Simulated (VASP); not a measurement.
# Fe (Fmmm) in VASP: further runs, part 2 of 2

VASP 6.6.1.

## Step 3: Electric field gradients, LDA, collinear spin, ferromagnetic start (equal xx and yy strain of +2 %)

INCAR

```
  ALGO = Normal
  EDIFF = 1E-8
  ENCUT = 520
  GGA = CA
  GGA_COMPAT = False
  ISIF = 2
  ISMEAR = -1
  ISPIN = 2
  LASPH = True
  LCHARG = False
  LEFG = True
  LMAXMIX = 4
  LORBIT = 11
  LREAL = False
  LWAVE = False
  MAGMOM = 3
  NBANDS = 14
  NELM = 200
  PREC = Accurate
  SIGMA = 0.05
```

KPOINTS

```
k-points
0
Gamma
  16 16 16
```

POSCAR

```
Fe
1.0
    0.0000000000      1.9805744844      1.9651051623
    1.5284085041      0.0000000000      1.9651051623
    1.5284085041      1.9805744844      0.0000000000
Fe
1
Direct
    0.0000000000      0.0000000000      0.0000000000
```

Potentials or basis: VASP PAW LDA potentials, release 64 (Fe).

Launch:

```console
cat potpaw_LDA.64/Fe/POTCAR > POTCAR
mpirun -np 1 vasp_std > vasp.out
```

OUTCAR:

```text
EDIFF = 1E-8
   ENCUT = 520
   GGA = CA
   ISIF = 2
   ISMEAR = -1
   ISPIN = 2
   LASPH = True
   LORBIT = 11
   LREAL = False
   NELM = 200
   PREC = Accurate

 ion  position               nearest neighbor table
   1  0.000  0.000  0.000-

  LATTYP: Found a face centered orthorhombic cell.
 ALAT       =     3.0568170082
 B/A-ratio  =     1.2857198563
 C/A-ratio  =     1.2958410524

  Lattice vectors:

 A1 = (   0.0000000000,   1.9805744844,  -1.9651051623)
 A2 = (   1.5284085041,   1.9805744844,   0.0000000000)
 A3 = (   1.5284085041,   0.0000000000,  -1.9651051623)

Analysis of symmetry for initial positions (statically):
=====================================================================
 Subroutine PRICEL returns:
 Original cell was already a primitive cell.

 Routine SETGRP: Setting up the symmetry group for a
 face centered orthorhombic supercell.

 Subroutine GETGRP returns: Found  8 space group operations
 (whereof  8 operations were pure point group operations)
 out of a pool of  8 trial point group operations.

The static configuration has the point symmetry D_2h.

Analysis of symmetry for dynamics (positions and initial velocities):
=====================================================================
 Subroutine PRICEL returns:
 Original cell was already a primitive cell.

 Routine SETGRP: Setting up the symmetry group for a
 face centered orthorhombic supercell.

 Subroutine GETGRP returns: Found  8 space group operations
 (whereof  8 operations were pure point group operations)
 out of a pool of  8 trial point group operations.

[... 982 lines left out ...]
      9      30.1285      0.00000
     10      33.2180      0.00000
     11      33.7601      0.00000
     12      35.7567      0.00000
     13      36.1892      0.00000
     14      38.3311      0.00000

 [... further k-points ...]

------------------------ aborting loop because EDIFF is reached ----------------------------------------

  FORCE on cell =-STRESS in cart. coord.  units (eV):
  Direction    XX          YY          ZZ          XY          YZ          ZX
  --------------------------------------------------------------------------------------
  -------------------------------------------------------------------------------------
  Total       -2.1547503     -1.6046124     -1.5380076      0.0000000      0.0000000     -0.0000000
  in kB     -290.1757544   -216.0898221   -207.1202875      0.0000000      0.0000000     -0.0000000
  external PRESSURE =    -237.7952880 kB  Pullay stress =       0.0000000 kB

 VOLUME and BASIS-vectors are now :
 -----------------------------------------------------------------------------
  energy-cutoff  :      520.00
  volume of cell :       11.90
      direct lattice vectors                 reciprocal lattice vectors
     0.000000000  1.980574484  1.965105162    -0.327137672  0.252452005  0.254439309
     1.528408504  0.000000000  1.965105162     0.327137672 -0.252452005  0.254439309
     1.528408504  1.980574484  0.000000000     0.327137672  0.252452005 -0.254439309

 POSITION                                       TOTAL-FORCE (eV/Angst)
 -----------------------------------------------------------------------------------
      0.00000      0.00000      0.00000         0.000000     -0.000000      0.000000
 -----------------------------------------------------------------------------------
    total drift:                               -0.000000     -0.000000     -0.000000

  FREE ENERGIE OF THE ION-ELECTRON SYSTEM (eV)
  ---------------------------------------------------
  free  energy   TOTEN  =        -9.0715389445 eV

  energy  without entropy=       -9.0615319576  energy(sigma->0) =       -9.06653545

 Electric field gradients (V/A^2)
---------------------------------------------------------------------
 ion       V_xx      V_yy      V_zz      V_xy      V_xz      V_yz
---------------------------------------------------------------------
   1       7.034    -3.480    -3.554    -0.001    -0.000     0.001
---------------------------------------------------------------------

 Electric field gradients after diagonalization (V/A^2)
 (convention: |V_zz| > |V_xx| > |V_yy|)
----------------------------------------------------------------------
 ion       V_xx      V_yy      V_zz     asymmetry (V_yy - V_xx)/ V_zz
----------------------------------------------------------------------
   1      -3.554    -3.480     7.034       0.011
----------------------------------------------------------------------

           NMR quadrupolar parameters

 Cq : quadrupolar parameter    Cq=e*Q*V_zz/h
 eta: asymmetry parameters     (V_yy - V_xx)/ V_zz
 Q  : nuclear electric quadrupole moment in mb (millibarn)
----------------------------------------------------------------------
 ion       Cq(MHz)       eta       Q (mb)
----------------------------------------------------------------------
   1       0.017       0.011       1.000
----------------------------------------------------------------------

 total charge

# of ion       s       p       d       tot
------------------------------------------
    1        0.471   0.494   6.225   7.190

 magnetization (x)

# of ion       s       p       d       tot
------------------------------------------
    1       -0.011  -0.032   2.247   2.203
```

OSZICAR:

```text
N       E                     dE             d eps       ncg     rms          rms(c)
DAV:   1     0.213113198416E+02    0.21311E+02   -0.37565E+03 37900   0.704E+02
DAV:   2    -0.921123686072E+01   -0.30523E+02   -0.27927E+02 37788   0.129E+02
DAV:   3    -0.101848787513E+02   -0.97364E+00   -0.96467E+00 42500   0.240E+01
DAV:   4    -0.101885585971E+02   -0.36798E-02   -0.36794E-02 39972   0.132E+00
DAV:   5    -0.101885798643E+02   -0.21267E-04   -0.21267E-04 42632   0.104E-01    0.112E+01
DAV:   6    -0.921405378622E+01    0.97453E+00   -0.11703E+01 43884   0.410E+01    0.639E+00
DAV:   7    -0.908896089480E+01    0.12509E+00   -0.10014E+00 43188   0.116E+01    0.336E+00
DAV:   8    -0.908000125470E+01    0.89596E-02   -0.45148E-03 39700   0.398E-01    0.120E+00
DAV:   9    -0.907183218008E+01    0.81691E-02   -0.56756E-03 49158   0.362E-01    0.304E-01
DAV:  10    -0.907152325052E+01    0.30893E-03   -0.16506E-04 43896   0.185E-01    0.742E-02
DAV:  11    -0.907153711172E+01   -0.13861E-04   -0.10845E-04 43184   0.803E-02    0.333E-02
DAV:  12    -0.907153790204E+01   -0.79032E-06   -0.16666E-06 41644   0.155E-02    0.133E-02
DAV:  13    -0.907153931456E+01   -0.14125E-05   -0.90638E-07 43180   0.644E-03    0.876E-03
DAV:  14    -0.907153903100E+01    0.28356E-06   -0.17178E-07 42818   0.383E-03    0.358E-03
DAV:  15    -0.907153894693E+01    0.84070E-07   -0.72884E-09 23124   0.868E-04    0.640E-04
DAV:  16    -0.907153894453E+01    0.24004E-08   -0.21978E-09 18846   0.346E-04
   1 F= -.90715389E+01 E0= -.90665355E+01  d E =-.100070E-01  mag=     2.2258
```

stdout:

```text
POSCAR found type information on POSCAR Fe
 POSCAR found :  1 types and       1 ions
 scaLAPACK will be used
 LDA part: xc-table for (Slater(with rela. corr.)+CA(PZ))
 , standard interpolation
 POSCAR, INCAR and KPOINTS ok, starting setup
 FFT: planning ... GRIDC
 FFT: planning ... GRID_SOFT
 FFT: planning ... GRID
 WAVECAR not read
 entering main loop
ion   1
```

It took 7.3 min on 1 thread of AMD EPYC 9755, shared host; peak memory 0.21 GiB.

What came out:

```yaml
Free_energy: -9.0715 eV
Pressure: -23.8 GPa
Net_moment: 2.23 μB per cell
Site_moments: Fe +2.20 μB
Largest_electric_field_gradient_by_atom: Fe +7.0 V/Å²
Valence_electrons_inside_the_program's_atomic_spheres: Fe 7.19
```

Stress tensor (GPa, compression positive):
```
-29.02   0.00   0.00
  0.00 -21.61   0.00
  0.00   0.00 -20.71
```

Electric field gradients, principal values (V/Å²):
```csv
atom,least,middle,greatest (by size)
1 Fe,-3.480,-3.554,7.034
```

Caveat: the cell differs from its parent crystal (equal xx and yy strain of +2 %); the stress differs along the axes, from -29 to -21 GPa; without QUAD_EFG the Cq values of the log hold for a quadrupole moment of 1 mb, not for the nuclei.

## Step 4: Electric field gradients, LDA, collinear spin, ferromagnetic start (equal xx and yy strain of +3 %)

INCAR

```
  PREC = Accurate
  ENCUT = 520
  EDIFF = 1E-8
  ISMEAR = -1
  SIGMA = 0.05
  LREAL = False
  LASPH = True
  NELM = 200
  ALGO = Normal
  ISIF = 2
  LWAVE = False
  LCHARG = False
  ISPIN = 2
  MAGMOM = 3
  LORBIT = 11
  LMAXMIX = 4
  LEFG = True
  NBANDS = 14
  GGA_COMPAT = False
```

KPOINTS

```
Automatic mesh
0
Gamma
  16 16 16
```

POSCAR

```
Fe
1.0
    0.0000000000      1.9999918813      1.9651051623
    1.5433929012      0.0000000000      1.9651051623
    1.5433929012      1.9999918813      0.0000000000
Fe
1
Direct
    0.0000000000      0.0000000000      0.0000000000
```

Potentials or basis: VASP PAW LDA potentials, release 64 (Fe).

Launch:

```console
cat potpaw_LDA.64/Fe/POTCAR > POTCAR
mpirun -np 1 vasp_std > vasp.out
```

OUTCAR:

```text
PREC = Accurate
   ENCUT = 520
   EDIFF = 1E-8
   ISMEAR = -1
   LREAL = False
   LASPH = True
   NELM = 200
   ISIF = 2
   ISPIN = 2
   LORBIT = 11

 ion  position               nearest neighbor table
   1  0.000  0.000  0.000-

  LATTYP: Found a face centered orthorhombic cell.
 ALAT       =     3.0867858024
 B/A-ratio  =     1.2732371393
 C/A-ratio  =     1.2958410524

  Lattice vectors:

 A1 = (   0.0000000000,   1.9999918813,  -1.9651051623)
[... 1048 lines left out ...]

  energy  without entropy=       -9.0229078298  energy(sigma->0) =       -9.02788623

 Electric field gradients (V/A^2)
---------------------------------------------------------------------
 ion       V_xx      V_yy      V_zz      V_xy      V_xz      V_yz
---------------------------------------------------------------------
   1       6.496    -3.263    -3.233    -0.001    -0.001     0.002
---------------------------------------------------------------------

 Electric field gradients after diagonalization (V/A^2)
 (convention: |V_zz| > |V_xx| > |V_yy|)
----------------------------------------------------------------------
 ion       V_xx      V_yy      V_zz     asymmetry (V_yy - V_xx)/ V_zz
----------------------------------------------------------------------
   1      -3.263    -3.233     6.496       0.005
----------------------------------------------------------------------

           NMR quadrupolar parameters

 Cq : quadrupolar parameter    Cq=e*Q*V_zz/h
 eta: asymmetry parameters     (V_yy - V_xx)/ V_zz
 Q  : nuclear electric quadrupole moment in mb (millibarn)
----------------------------------------------------------------------
 ion       Cq(MHz)       eta       Q (mb)
----------------------------------------------------------------------
   1       0.016       0.005       1.000
----------------------------------------------------------------------

 total charge

# of ion       s       p       d       tot
------------------------------------------
    1        0.463   0.478   6.214   7.155

 magnetization (x)

# of ion       s       p       d       tot
------------------------------------------
    1       -0.012  -0.032   2.288   2.245
```

OSZICAR:

```text
N       E                     dE             d eps       ncg     rms          rms(c)
DAV:   1     0.208471934709E+02    0.20847E+02   -0.37774E+03 38196   0.702E+02
DAV:   2    -0.919508677188E+01   -0.30042E+02   -0.27524E+02 37602   0.128E+02
DAV:   3    -0.101528129893E+02   -0.95773E+00   -0.94717E+00 42312   0.237E+01
DAV:   4    -0.101565997782E+02   -0.37868E-02   -0.37863E-02 40422   0.132E+00
DAV:   5    -0.101566223376E+02   -0.22559E-04   -0.22559E-04 42486   0.106E-01    0.110E+01
DAV:   6    -0.918822227510E+01    0.96840E+00   -0.12162E+01 43788   0.415E+01    0.675E+00
DAV:   7    -0.904974965957E+01    0.13847E+00   -0.11199E+00 43134   0.121E+01    0.342E+00
DAV:   8    -0.904120221823E+01    0.85474E-02   -0.44216E-03 39388   0.400E-01    0.120E+00
DAV:   9    -0.903319681226E+01    0.80054E-02   -0.54256E-03 49314   0.350E-01    0.308E-01
DAV:  10    -0.903284813644E+01    0.34868E-03   -0.18493E-04 43692   0.185E-01    0.701E-02
DAV:  11    -0.903286265525E+01   -0.14519E-04   -0.10678E-04 43654   0.772E-02    0.343E-02
DAV:  12    -0.903286355782E+01   -0.90258E-06   -0.14122E-06 41352   0.143E-02    0.140E-02
DAV:  13    -0.903286513439E+01   -0.15766E-05   -0.91817E-07 41998   0.633E-03    0.950E-03
DAV:  14    -0.903286470562E+01    0.42877E-06   -0.17766E-07 43316   0.361E-03    0.324E-03
DAV:  15    -0.903286463666E+01    0.68966E-07   -0.60354E-09 23822   0.781E-04    0.361E-04
DAV:  16    -0.903286463608E+01    0.57878E-09   -0.81581E-10 18906   0.199E-04
   1 F= -.90328646E+01 E0= -.90278862E+01  d E =-.995681E-02  mag=     2.2659
```

stdout:

```text
POSCAR found type information on POSCAR Fe
 POSCAR found :  1 types and       1 ions
 scaLAPACK will be used
 LDA part: xc-table for (Slater(with rela. corr.)+CA(PZ))
 , standard interpolation
 POSCAR, INCAR and KPOINTS ok, starting setup
 FFT: planning ... GRIDC
 FFT: planning ... GRID_SOFT
 FFT: planning ... GRID
 WAVECAR not read
 entering main loop
ion   1
```

Run time: 7 min. Hardware: 1 thread of AMD EPYC 9755, shared host; peak memory 0.22 GiB.

What came out:

| Property | Result |
| --- | --- |
| Free energy | -9.0329 eV |
| Pressure | -25.8 GPa |
| Net moment | 2.27 μB per cell |
| Site moments | Fe +2.25 μB |
| Largest electric field gradient by atom | Fe +6.5 V/Å² |
| Valence electrons inside the program's atomic spheres | Fe 7.16 |

Electric field gradients, principal values (V/Å²):
```
atom   least  middle  greatest (by size)
1 Fe  -3.233  -3.263               6.496
```

Caveat: the cell differs from its parent crystal (equal xx and yy strain of +3 %); the stress differs along the axes, from -31 to -22 GPa; without QUAD_EFG the Cq values of the log hold for a quadrupole moment of 1 mb, not for the nuclei.
